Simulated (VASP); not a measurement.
The system is AgCl.

```
Ag Cl
1.0
     3.53000    0.00000    0.00000
     0.00000    4.01100    0.00000
    -0.97255    0.00000    5.15201
Ag Cl
2 2
Direct
  0.15700 0.25000 0.21000
  0.84300 0.75000 0.79000
  0.30800 0.25000 0.70500
  0.69200 0.75000 0.29500
```

Base run:

* Program: VASP 6.6.1
* Functional: BLYP
* Potentials or basis: VASP PAW PBE potentials, release 64 (Ag, Cl)
* Cutoff: 500 eV
* k mesh: 5 × 4 × 3
* Occupations: gaussian, width 0.01 eV
* Spin: no spin polarisation

Its results: band gap on the k mesh 0.94 eV (least direct gap 2.49 eV); pressure 15.8 GPa; largest force 0.930 eV/Å.

Question: The run is repeated on the same cell with these changes: functional from BLYP to PBEsol. What comes out?

Answer: Band gap on the k mesh 0.71 eV (least direct gap 2.27 eV); pressure 4.6 GPa; largest force 0.842 eV/Å.

PBEsol binds more tightly than BLYP, so the same cell stands under less pressure.

Caveats: the cell stands under pressure; the PAW data sets were made with another functional, which shifts forces and pressure a little; semilocal functionals underestimate gaps, and a narrow one can read as zero (at least some runs).

A k mesh can miss the band edges.

Wall times with 4 atoms in the input: PBEsol single point, 33 s; BLYP single point, 41 s. They ran on one MPI rank of Intel Xeon Platinum 8488C (Sapphire Rapids). Launch command: `mpirun -np 1 vasp_std > vasp.out`. This isn't a like-for-like benchmark. The hosts were shared, so the times are rough.
